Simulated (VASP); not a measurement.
Here is a VASP 6.6.1 calculation.

INCAR

```
PREC = Accurate
ENCUT = 510
EDIFF = 1E-6
ISMEAR = 0
SIGMA = 0.2
LREAL = False
LASPH = True
NELM = 120
ALGO = Normal
ISIF = 2
LWAVE = False
LCHARG = False
GGA = PE
NBANDS = 60
GGA_COMPAT = False
```

KPOINTS

```
regular mesh
0
Gamma
  3 3 4
```

File POSCAR:

```
Ga2As5
1.0
    7.3229833315      0.0000000000      0.0000000000
    0.0000000000      7.3229833315      0.0000000000
    0.0000000000      0.0000000000      4.9490980939
Ga As
2 5
Direct
    0.5000000000      0.5000000000      0.0000000000
    0.0000000000      0.0000000000      0.0000000000
    0.1520620282      0.5000000000      0.0000000000
    0.8479379718      0.5000000000      0.0000000000
    0.5000000000      0.1520620282      0.0000000000
    0.5000000000      0.8479379718      0.0000000000
    0.5000000000      0.5000000000      0.5000000000
```

Potentials or basis: VASP PAW PBE potentials, release 64 (Ga_d, As_d).

Launch:

```sh
$ cat potpaw_PBE.64/Ga_d/POTCAR potpaw_PBE.64/As_d/POTCAR > POTCAR
$ mpirun -np 1 vasp_std > vasp.out
```

(1) Predict the pressure.

(2) Estimate the band gap on the k mesh.

## Answers

(1) 0.4 GPa.

(2) zero (an odd number of electrons rules out a gap without spin polarisation).

Caveat: an odd number of electrons without spin polarisation forces a metal; a magnetic or distorted state may lie lower.

The PBE single point behind this (7 atoms in its input) took 3.3 min on one MPI rank of AMD EPYC 7R43 (Zen 3). The host was shared with other jobs, which can slow a run.
